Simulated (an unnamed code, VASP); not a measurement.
# Two plane-wave programs on La

```
La
1.0
    -2.10700    2.10700    2.10700
     2.10700   -2.10700    2.10700
     2.10700    2.10700   -2.10700
La
1
Cartesian
  0.0000 0.0000 0.0000
```

Alike in both runs: task relaxation of cell and atoms; functional PBE; k mesh 11 × 11 × 11; occupations fermi-dirac, width 0.05 eV; collinear spin.

|  | VASP | unnamed code |
| --- | --- | --- |
| version | VASP 6.6.1 | unnamed code |
| potentials or method | VASP PAW PBE potentials, release 64 (La) | plane waves (420 eV) with PAW, scalar-relativistic |
| plane-wave cutoff (eV) | 600 | 420 |
| valence electrons in the cell | 11 | 11 |

VASP gave:

```
net moment per atom (μB)                                                      : 0.56
size of the moment on the site where the two differ most (μB)                 : 0.26
relaxed volume (Å³/atom)                                                      : 37.97
relaxed length of the cell vector where the two differ most in proportion (Å) : 3.667
```

**Question.** Which values does the unnamed code return?

**Answer.** net moment per atom (μB): 0.57; size of the moment on the site where the two differ most (μB): 0.34; relaxed volume (Å³/atom): 37.91; relaxed length of the cell vector where the two differ most in proportion (Å): 3.666.

Site moments also hang on the region over which each program counts them.

Neither program's run includes spin-orbit coupling.
